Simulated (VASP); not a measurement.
# InP (F-43m) in VASP: single point with r2SCAN+rVV10

Aim: the single point of InP with r2SCAN+rVV10.

Program: VASP 6.6.1. These are calculated values, not measurements. Logs are shortened: lines on timing, memory, paths and dates and some standing lists are left out, and cuts for length are marked.

**1. The cell of the first run**

The structure is cubic, space group F-43m (No. 216). The conventional cell has a = 5.886 Å, b = 5.886 Å, c = 5.886 Å, α = 90.00°, β = 90.00°, γ = 90.00°. In (site symmetry -43m) has 4 P at 2.55 Å within 3.4 Å. Within 3.4 Å of P (site symmetry -43m) lie 4 In at 2.55 Å.

**2. Single point, r2SCAN+rVV10**

POSCAR reads:

```
InP
1.0
    0.0000000000      2.9432096594      2.9432096594
    2.9432096594      0.0000000000      2.9432096594
    2.9432096594      2.9432096594      0.0000000000
In P
1 1
Direct
    0.0000000000      0.0000000000      0.0000000000
    0.2500000000      0.2500000000      0.2500000000
```

INCAR.step1 reads:

```
PREC = Accurate
ENCUT = 550
ISMEAR = 0
SIGMA = 0.02
LREAL = F
LASPH = T
NELM = 120
NBANDS = 16
GGA = PE
ALGO = Normal
EDIFF = 1E-5
LWAVE = T
LCHARG = F
GGA_COMPAT = F
```

INCAR.step2 reads:

```
PREC = Accurate
ENCUT = 550
EDIFF = 1E-6
ISMEAR = 0
SIGMA = 0.02
LREAL = F
LASPH = T
NELM = 120
ALGO = Normal
ISIF = 2
LWAVE = F
LCHARG = F
METAGGA = R2SCAN
LMIXTAU = T
LUSE_VDW = T
IVDW_NL = 2
BPARAM = 11.95
CPARAM = 0.0093
NBANDS = 16
ISTART = 1
GGA_COMPAT = F
```

KPOINTS reads:

```
Automatic mesh
0
Gamma
  8 8 8
```

Potentials or basis: VASP PAW PBE potentials, release 64 (In_d, P).

The run is started by

```console
$ cat potpaw_PBE.64/In_d/POTCAR potpaw_PBE.64/P/POTCAR > POTCAR
$ cp INCAR.step1 INCAR
$ mpirun -np 1 vasp_std > vasp.out
$ cp INCAR.step2 INCAR
$ mpirun -np 1 vasp_std > vasp.out
```

OUTCAR:

```text
PREC = Accurate
   ENCUT = 550
   EDIFF = 1E-6
   ISMEAR = 0
   LREAL = F
   LASPH = T
   NELM = 120
   ISIF = 2
   METAGGA = R2SCAN
   IVDW_NL = 2
   BPARAM = 11.95
   ISTART = 1

 ion  position               nearest neighbor table
   1  0.000  0.000  0.000-   2 2.55   2 2.55   2 2.55   2 2.55
   2  0.250  0.250  0.250-   1 2.55   1 2.55   1 2.55   1 2.55

  LATTYP: Found a face centered cubic cell.
 ALAT       =     5.8864193188

  Lattice vectors:

 A1 = (   0.0000000000,   2.9432096594,   2.9432096594)
 A2 = (   2.9432096594,   0.0000000000,   2.9432096594)
 A3 = (   2.9432096594,   2.9432096594,   0.0000000000)

Analysis of symmetry for initial positions (statically):
=====================================================================
 Subroutine PRICEL returns:
 Original cell was already a primitive cell.

 Routine SETGRP: Setting up the symmetry group for a
 face centered cubic supercell.

 Subroutine GETGRP returns: Found 24 space group operations
 (whereof 24 operations were pure point group operations)
 out of a pool of 48 trial point group operations.

The static configuration has the point symmetry T_d .

Analysis of symmetry for dynamics (positions and initial velocities):
=====================================================================
 Subroutine PRICEL returns:
 Original cell was already a primitive cell.

 Routine SETGRP: Setting up the symmetry group for a
 face centered cubic supercell.

 Subroutine GETGRP returns: Found 24 space group operations
 (whereof 24 operations were pure point group operations)
 out of a pool of 48 trial point group operations.

The dynamic configuration has the point symmetry T_d .

 Subroutine INISYM returns: Found 24 space group operations
 (whereof 24 operations are pure point group operations),
 and found     1 'primitive' translations

----------------------------------------------------------------------------------------

                                     Primitive cell

  volume of cell :      50.9910

  direct lattice vectors                    reciprocal lattice vectors
     0.000000000  2.943209659  2.943209659    -0.169882563  0.169882563  0.169882563
     2.943209659  0.000000000  2.943209659     0.169882563 -0.169882563  0.169882563
     2.943209659  2.943209659  0.000000000     0.169882563  0.169882563 -0.169882563

  length of vectors
     4.162327017  4.162327017  4.162327017     0.294245230  0.294245230  0.294245230

  position of ions in fractional coordinates (direct lattice)
     0.000000000  0.000000000  0.000000000
     0.250000000  0.250000000  0.250000000

  ion indices of the primitive-cell ions
   primitive index   ion index
                 1           1
                 2           2

----------------------------------------------------------------------------------------

 KPOINTS: Automatic mesh

Automatic generation of k-mesh.
 Grid dimensions read from file:
 generate k-points for:    8    8    8

 Generating k-lattice:

  Cartesian coordinates                     Fractional coordinates (reciprocal lattice)
    -0.021235320  0.021235320  0.021235320     0.125000000  0.000000000  0.000000000
     0.021235320 -0.021235320  0.021235320     0.000000000  0.125000000  0.000000000
     0.021235320  0.021235320 -0.021235320     0.000000000  0.000000000  0.125000000

  Length of vectors
     0.036780654  0.036780654  0.036780654

  Shift w.r.t. Gamma in fractional coordinates (k-lattice)
     0.000000000  0.000000000  0.000000000

 Subroutine IBZKPT returns following result:
 ===========================================

 Found     29 irreducible k-points:

 Following reciprocal coordinates:
            Coordinates               Weight
  0.000000  0.000000  0.000000      1.000000
  0.125000  0.000000  0.000000      8.000000
  0.250000  0.000000  0.000000      8.000000
  0.375000  0.000000  0.000000      8.000000
  0.500000  0.000000  0.000000      4.000000
  0.125000  0.125000  0.000000      6.000000
[... 16 lines left out ...]
  0.500000  0.250000  0.125000     48.000000
 -0.375000  0.250000  0.125000     24.000000
 [... further k-points ...]
   k-points           NKPTS =     29   k-points in BZ     NKDIM =     29   number of bands    NBANDS=     16
   number of dos      NEDOS =    301   number of ions     NIONS =      2
   total plane-waves  NPLWV =  32768
   dimension x,y,z NGX =    32 NGY =   32 NGZ =   32
   dimension x,y,z NGXF=    64 NGYF=   64 NGZF=   64
   ions per type =               1   1
   NGX,Y,Z   is equivalent  to a cutoff of  12.78, 12.78, 12.78 a.u.
   NGXF,Y,Z  is equivalent  to a cutoff of  25.56, 25.56, 25.56 a.u.
 SYSTEM =  unknown system
   PREC   = accura    normal or accurate (medium, high low for compatibility)
   ISTART =      1    job   : 0-new  1-cont  2-samecut
   ICHARG =      0    charge: 1-file 2-atom 10-const
   ISPIN  =      1    spin polarized calculation?
   LNONCOLLINEAR =      F non collinear calculations
   LSORBIT =      F    spin-orbit coupling
   LASPH  =      T    aspherical Exc in radial PAW
   ENCUT  =  550.0 eV  40.42 Ry    6.36 a.u.   7.96  7.96  7.96*2*pi/ulx,y,z
   NELM   =    120;   NELMIN=  2; NELMDL=  0     # of ELM steps
   EDIFF  = 0.1E-05   stopping-criterion for ELM
   LREAL  =      F    real-space projection
   EDIFFG = 0.1E-04   stopping-criterion for IOM
   NSW    =      0    number of steps for IOM
   IBRION =     -1    ionic relax: 0-MD 1-quasi-New 2-CG
   NFREE  =      0    steps in history (QN), initial steepest desc. (CG)
   ISIF   =      2    stress and relaxation
   ISYM   =      2    0-nonsym 1-usesym 2-fastsym
   POTIM  = 0.5000    time-step for ionic-motion
   TEBEG  =    0.0;   TEEND  =   0.0 temperature during run
   PSTRESS=    0.0 pullay stress
   NELECT =      18.0000    total number of electrons
   NUPDOWN=      -1.0000    fix difference up-down
   EMIN   =  10.00;   EMAX   =-10.00  energy-range for DOS
   EFERMI =   0.00;   METHOD = LEGACY
   ISMEAR =     0;   SIGMA  =   0.02  broadening in eV -4-tet -1-fermi 0-gaus
   EFERMI_NEDOS =   21; number of points for ismear=-14 and -15
   IALGO  =     38    algorithm
   IMIX   =      4    mixing-type and parameters
     AMIX     =   0.40;   BMIX     =  1.00
     AMIX_MAG =   1.60;   BMIX_MAG =  1.00
  volume/ion in A,a.u.               =      25.50       172.05
  Fermi-wavevector in a.u.,A,eV,Ry     =   1.157003  2.186419 18.213518  1.338656
  Thomas-Fermi vector in A             =   2.293618
   LORBIT       =      0    0 simple, 1 ext, 2 COOP (PROOUT), +10 PAW based schemes
   METAGGA = R2SCAN    functional components
   LHFCALC =     F    Hartree Fock is set to
   AEXX    =    0.0000 exact exchange contribution
   IVDW_NL    =     2    kernel type
   BPARAM     =11.9500
   IVDW    =     0    specifies the selected vdW correction
   LEPSILON=     F    determine dielectric tensor
   LRPA    =     F    only Hartree local field effects (RPA)
 non-spin polarized calculation
 Gauss-broadening in eV      SIGMA  =   0.02
  energy-cutoff  :      550.00
  volume of cell :       50.99
 maximum number of plane-waves:      1524
   NGX = 15   NGY = 15   NGZ = 15

 number of electron      18.0000008 magnetization

 Free energy of the ion-electron system (eV)
  ---------------------------------------------------
  ext. energy  EPLUGINS =         0.00000000
  ---------------------------------------------------
  free energy    TOTEN  =       -31.81156202 eV

  energy without entropy =      -31.81156202  energy(sigma->0) =      -31.81156202

 E-fermi :   4.9692     XC(G=0):  -9.8824

 val. band max:        4.8590396895   @ k =   0.0000   0.0000   0.0000
 cond. band min:       5.9234619211   @ k =   0.0000   0.0000   0.0000
 fundamental gap:      1.0644222315
 Fermi energy:         4.9691808972

 k-point     1 :       0.0000    0.0000    0.0000
  band No.  band energies     occupation
      1      -9.7542      2.00000
      2      -9.7542      2.00000
      3      -9.7542      2.00000
      4      -9.5811      2.00000
      5      -9.5811      2.00000
      6      -7.0597      2.00000
[... 8 lines left out ...]
     15      14.7467      0.00000
     16      14.7467      0.00000

 k-point     2 :       0.1250    0.0000    0.0000
  band No.  band energies     occupation
      1      -9.7751      2.00000
      2      -9.7464      2.00000
      3      -9.7464      2.00000
      4      -9.5810      2.00000
      5      -9.5810      2.00000
      6      -6.8744      2.00000
[... 8 lines left out ...]
     15      14.0827      0.00000
     16      14.6280      0.00000

 k-point     3 :       0.2500    0.0000    0.0000
  band No.  band energies     occupation
      1      -9.8224      2.00000
      2      -9.7295      2.00000
      3      -9.7295      2.00000
      4      -9.5786      2.00000
      5      -9.5786      2.00000
      6      -6.3593      2.00000
[... 8 lines left out ...]
     15      13.8602      0.00000
     16      14.3777      0.00000

 k-point     4 :       0.3750    0.0000    0.0000
  band No.  band energies     occupation
      1      -9.8661      2.00000
      2      -9.7162      2.00000
      3      -9.7162      2.00000
      4      -9.5723      2.00000
      5      -9.5723      2.00000
      6      -5.6756      2.00000
[... 8 lines left out ...]
     15      14.8536      0.00000
     16      14.8536      0.00000
[... 324 lines left out ...]
 k-point    22 :       0.3750    0.2500    0.1250
  band No.  band energies     occupation
      1      -9.8635      2.00000
      2      -9.7092      2.00000
      3      -9.7027      2.00000
      4      -9.5965      2.00000
      5      -9.5658      2.00000
      6      -5.9333      2.00000
[... 8 lines left out ...]
     15      15.5592      0.00000
     16      17.0144      0.00000

 k-point    23 :       0.5000    0.2500    0.1250
  band No.  band energies     occupation
      1      -9.8899      2.00000
      2      -9.7023      2.00000
      3      -9.6874      2.00000
      4      -9.5929      2.00000
      5      -9.5656      2.00000
      6      -5.3099      2.00000
[... 8 lines left out ...]
     15      16.2343      0.00000
     16      16.7939      0.00000

 k-point    24 :      -0.3750    0.2500    0.1250
  band No.  band energies     occupation
      1      -9.8995      2.00000
      2      -9.7010      2.00000
      3      -9.6818      2.00000
      4      -9.5872      2.00000
      5      -9.5682      2.00000
      6      -4.9664      2.00000
[... 8 lines left out ...]
     15      16.0572      0.00000
     16      16.7593      0.00000

 [... further k-points ...]

------------------------ aborting loop because EDIFF is reached ----------------------------------------

  FORCE on cell =-STRESS in cart. coord.  units (eV):
  Direction    XX          YY          ZZ          XY          YZ          ZX
  --------------------------------------------------------------------------------------
  -------------------------------------------------------------------------------------
  Total       -0.0175611     -0.0175611     -0.0175611     -0.0000000      0.0000000     -0.0000000
  in kB       -0.5517850     -0.5517850     -0.5517850     -0.0000000      0.0000000     -0.0000000
  external PRESSURE =      -0.5517850 kB  Pullay stress =       0.0000000 kB

 VOLUME and BASIS-vectors are now :
 -----------------------------------------------------------------------------
  energy-cutoff  :      550.00
  volume of cell :       50.99
      direct lattice vectors                 reciprocal lattice vectors
     0.000000000  2.943209659  2.943209659    -0.169882563  0.169882563  0.169882563
     2.943209659  0.000000000  2.943209659     0.169882563 -0.169882563  0.169882563
     2.943209659  2.943209659  0.000000000     0.169882563  0.169882563 -0.169882563

 POSITION                                       TOTAL-FORCE (eV/Angst)
 -----------------------------------------------------------------------------------
      0.00000      0.00000      0.00000         0.000000      0.000000     -0.000000
      1.47160      1.47160      1.47160        -0.000000     -0.000000      0.000000
 -----------------------------------------------------------------------------------
    total drift:                               -0.000000     -0.000000     -0.000000

  FREE ENERGIE OF THE ION-ELECTRON SYSTEM (eV)
  ---------------------------------------------------
  free  energy   TOTEN  =       -31.8115620186 eV

  energy  without entropy=      -31.8115620186  energy(sigma->0) =      -31.81156202
```

Wall time 95 s (1 thread of Intel Xeon (Emerald Rapids), shared host); peak memory 0.33 GiB.

What came out:

```yaml
Free_energy: -31.8116 eV
Pressure: -0.1 GPa
Band_gap_on_the_k_mesh: 1.06 eV
```

Caveat: the PAW data sets were made with another functional, which shifts forces and pressure a little; spin-orbit coupling is left out, which moves the levels of the heavy elements.
